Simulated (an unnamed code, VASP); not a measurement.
# Sb2Br4O: VASP beside the unnamed code

File INCAR:

```
SYSTEM = Sb2Br4O
PREC = Accurate
ENCUT = 520
EDIFF = 1E-6
ISMEAR = 1
SIGMA = 0.2699
LREAL = .FALSE.
LASPH = .TRUE.
NELM = 60
ALGO = Normal
ISIF = 2
LWAVE = .FALSE.
LCHARG = .FALSE.
GGA = PE
NBANDS = 31
```

The input KPOINTS:

```
Automatic mesh
0
G
  7 7 7
  0 0 0
```

The input POSCAR:

```
Sb2Br4O
1.0
    0.0000000000      4.8928780000      0.0000000000
    4.8928780000      0.0000000000      0.0000000000
    2.4464390000      2.4464390000     -8.5816650000
Br O Sb
4 1 2
Direct
    0.3275100000      0.3275100000      0.3449800000
    0.6724900000      0.6724900000      0.6550200000
    0.5000000000      0.0000000000      0.0000000000
    0.0000000000      0.5000000000      0.0000000000
    0.5000000000      0.5000000000      0.0000000000
    0.1368000000      0.1368000000      0.7264000000
    0.8632000000      0.8632000000      0.2736000000
```

Input for the unnamed code:

```yaml
crystal:
  lattice:
    - [0.0, 4.892878, 0.0]
    - [4.892878, 0.0, 0.0]
    - [2.446439, 2.446439, -8.581665]
  atoms:
    - { symbol: Br, position: [0.32751, 0.32751, 0.34498] }
    - { symbol: Br, position: [0.67249, 0.67249, 0.65502] }
    - { symbol: O, position: [0.5, 0.5, 0.0] }
    - { symbol: Sb, position: [0.1368, 0.1368, 0.7264] }
    - { symbol: Sb, position: [0.8632, 0.8632, 0.2736] }
    - { symbol: Br, position: [0.5, 0.0, 0.0] }
    - { symbol: Br, position: [0.0, 0.5, 0.0] }
  symmetry: { tolerance: 0.0003 }
kpoints:
  mp_grid: { grid: [7, 7, 7], shift: [0, 0, 0] }
  band_path:
    path:
      - [0.0, 0.0, 0.0]
      - [0.5, 0.5, 0.5]
      - [0.5, 0.5, 0.25]
      - [0.0, 0.5, 0.0]
      - [0.0, 0.0, 0.0]
      - [0.0, 0.0, -0.5]
      - [0.0, 0.45936543, -0.27031729]
      - [0.0, 0.54063457, 0.27031729]
      - [0.0, 0.0, 0.0]
      - [0.5, 0.5, 0.5]
      - [0.45936543, 0.54063457, 0.5]
    npoints: 6
magnetization:
  spin_polarized: false
scf:
  occupations: { method: cold, width: 0.2699 }
  lower_state_search: "off"
  max_iter: 200
hamiltonian:
  pseudopotentials: { kind: paw }
  xc: pbe
basis:
  ecutwfc: 420
  fft_grid_basis: typed
output:
  forces: true
  stress: true
  eigenvalues: true
  bader: true
  populations: true
  elf: true
  write_potential: true
  volumetric_format: npy
  dos:
    e_range: [-12, 8]
    de: 0.05
    projected: { site_lists: { Br: [Br], O: [O], Sb: [Sb] } }
checkpoint:
  read: saved_state
```

Alike in both runs: task single point; functional PBE; k mesh 7 × 7 × 7; no spin polarisation.

|  | VASP | unnamed code |
| --- | --- | --- |
| version | VASP 6.6.1 | unnamed code |
| potentials or method | VASP PAW PBE potentials, release 64 (Br, O, Sb) | PAW plane waves |
| plane-wave cutoff (eV) | 520 | 420 |
| occupations | methfessel-paxton of order 1, width 0.2699 eV | cold, width 0.2699 eV |
| valence electrons in the cell | 44 | 64 |

|  | VASP | unnamed code | unnamed code less VASP |
| --- | --- | --- | --- |
| pressure (GPa) | -5.6 | -5.5 | +0.10 |
| rms of the force components (eV/Å) | 0.259 | 0.261 | +0.0024 |

VASP's potentials hold 44 valence electrons a cell and the unnamed code's 64, so a difference there can come from the potentials and not from the codes.

Neither program's run includes spin-orbit coupling.
